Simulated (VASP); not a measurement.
Sr:

```xyz
1
Lattice="0.0000 3.0336 3.0336 3.0336 0.0000 3.0336 3.0336 3.0336 0.0000" Properties=species:S:1:pos:R:3 pbc="T T T"
Sr    0.0000    0.0000    0.0000
```

```yaml
Program: VASP 6.6.1
Task: relaxation of cell and atoms
Functional: PBEsol
Potentials_or_basis: VASP PAW PBE potentials, release 64 (Sr_sv)
Cutoff: 600 eV
k_mesh: 10 × 10 × 10
Occupations: gaussian, width 0.01 eV
Spin: no spin polarisation
```

At the start: pressure -0.9 GPa; volume 55.83 Å³/atom.

**Question.** How do energy, volume and symmetry change on relaxing?

**Answer.** Over 4 steps the energy falls by 11.4 meV/atom and the volume is 51.80 Å³/atom (-7.2 %); space group Fm-3m (No. 225, to 0.1 Å) before and after.

The path:
| step | energy change (eV) | largest force (eV/Å) | pressure (GPa) | volume (Å³) |
| --- | --- | --- | --- | --- |
| 1 | 0.0000 | 0.0000 | -0.86 | 55.83 |
| 2 | -0.0094 | 0.0000 | -0.39 | 53.46 |
| 3 | -0.0114 | 0.0000 | -0.04 | 51.98 |
| 4 | -0.0114 | 0.0000 | 0.00 | 51.80 |

Final structure:
```
CELL_PARAMETERS angstrom
0.00000 2.95864 2.95864
2.95864 0.00000 2.95864
2.95864 2.95864 0.00000
ATOMIC_POSITIONS crystal
Sr 0.00000 0.00000 0.00000
```

Caveat: the PAW data sets were made with another functional, which shifts forces and pressure a little.

The PBEsol cell relaxation behind this took 89 s of wall time on one MPI rank of Intel Xeon 8259CL. Command: `mpirun -np 1 vasp_std > vasp.out`. The host was shared, so the time is rough.
